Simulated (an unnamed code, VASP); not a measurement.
## One calculation of Br, two programs

```
CELL_PARAMETERS angstrom
-1.35055 1.35055 4.06490
1.35055 -1.35055 4.06490
1.35055 1.35055 -4.06490
ATOMIC_POSITIONS crystal
Br 0.00000 0.00000 0.00000
```

Alike in both runs: task single point; functional PBE; dispersion D3(BJ); k mesh 22 × 22 × 22; occupations gaussian, width 0.15 eV; no spin polarisation.

|  | VASP | unnamed code |
| --- | --- | --- |
| version | VASP 6.6.1 | unnamed code |
| potentials or method | VASP PAW PBE potentials, release 64 (Br) | scalar-relativistic, plane waves, PAW |
| plane-wave cutoff (eV) | 520 | 420 |
| valence electrons in the cell | 7 | 7 |

|  | VASP | unnamed code | unnamed code less VASP |
| --- | --- | --- | --- |
| gap on the k mesh at the Fermi level (eV) | none | none | - |
| pressure (GPa) | 6.3 | 6.3 | 0.00 |
| traceless stress, the component that is largest in VASP (GPa) | -7.72 | -7.70 | +0.021 |

A gap of «none» marks a metal or a gap that the smearing closes.

Run times:

- unnamed code: 5.6 s of wall time on 1 thread of an Intel Xeon 6975P-C (Granite Rapids), started by `dft run input.yaml --threads 1 --pin off --max-ram 2048MiB --backend cpu --events-out ev --progress --plain --runs-dir out`.

Each time is that of a single run on a host shared with other jobs, which can slow it. A run may also have computed things that aren't shown. The unnamed code was a development build. These times show the scale of the cost.
